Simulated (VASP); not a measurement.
Crystal: ScAl3N4.

```
CELL_PARAMETERS angstrom
4.83225 -2.78990 0.00000
-3.22150 0.00000 -5.06150
3.22150 5.57980 0.00000
ATOMIC_POSITIONS crystal
Sc 0.33333 0.00000 0.00000
Sc 0.91667 0.50000 0.12500
Al 0.83333 0.00000 0.25000
Al 0.33333 0.00000 0.50000
Al 0.83333 0.00000 0.75000
Al 0.41667 0.50000 0.37500
Al 0.91667 0.50000 0.62500
Al 0.41667 0.50000 0.87500
N 0.64233 0.61800 0.15450
N 0.14233 0.61800 0.40450
N 0.64233 0.61800 0.65450
N 0.14233 0.61800 0.90450
N 0.72567 0.11800 0.02950
N 0.22567 0.11800 0.27950
N 0.72567 0.11800 0.52950
N 0.22567 0.11800 0.77950
```

* Program: VASP 6.6.1
* Task: relaxation of cell and atoms
* Functional: PBEsol
* Potentials or basis: VASP PAW PBE potentials, release 64 (Sc_sv, Al, N)
* Cutoff: 600 eV
* k mesh: 4 × 4 × 4
* Occupations: gaussian, width 0.1 eV
* Spin: no spin polarisation

At the start: pressure 2.1 GPa; volume 11.37 Å³/atom.

Q: Where does the relaxation end?

A: Over 18 steps the energy falls by 93.9 meV/atom and the volume is 11.21 Å³/atom (-1.4 %); space group P1 (No. 1, to 0.1 Å) before and after.

The path:
```tsv
step	energy change (eV)	largest force (eV/Å)	pressure (GPa)	volume (Å³)
1	0.0000	3.6944	2.07	181.96
2	-1.1024	1.0796	-4.55	185.86
3	-1.1784	0.8365	-3.62	185.03
4	-1.3479	0.5098	2.14	178.88
5	-1.3504	0.4944	1.48	179.51
6	-1.3997	0.3048	-0.10	180.84
7	-1.4038	0.3434	-0.69	181.37
8	-1.4386	0.2338	-0.37	180.88
9	-1.4489	0.3615	-0.07	180.44
10	-1.4752	0.1808	0.13	179.97
11	-1.4824	0.2713	0.33	179.55
12	-1.4916	0.1281	-0.21	179.89
13	-1.4923	0.1777	-0.41	180.01
14	-1.4988	0.0993	0.04	179.50
15	-1.4996	0.0848	0.25	179.25
16	-1.5017	0.0649	-0.09	179.52
17	-1.5017	0.0652	-0.09	179.52
18	-1.5027	0.0441	-0.03	179.43
```

Final structure:
```
CELL_PARAMETERS angstrom
4.84052 -2.79340 -0.00677
-3.22951 -0.01654 -4.91926
3.26181 5.64703 -0.00248
ATOMIC_POSITIONS crystal
Sc 0.34865 0.03643 0.00162
Sc 0.94053 0.52381 0.13368
Al 0.82028 0.98890 0.25509
Al 0.33539 0.00187 0.50734
Al 0.84076 0.00488 0.74185
Al 0.40731 0.49099 0.38698
Al 0.91763 0.49942 0.62442
Al 0.42112 0.51637 0.86600
N 0.59980 0.59056 0.15183
N 0.15524 0.61805 0.42778
N 0.64953 0.61567 0.64899
N 0.14731 0.61805 0.88465
N 0.74966 0.10064 0.02494
N 0.20103 0.09463 0.29444
N 0.71673 0.11147 0.52705
N 0.22103 0.13226 0.75936
```

Caveat: the PAW data sets were made with another functional, which shifts forces and pressure a little; the relaxation stopped at a loose force limit of 0.05 eV/Å, so its end isn't a converged minimum.

The PBEsol cell relaxation behind this (16 atoms in its input) took 91 min on one MPI rank of Intel Xeon 6975P-C (Granite Rapids). Command: `mpirun -np 1 vasp_std > vasp.out`. The host was shared with other jobs.
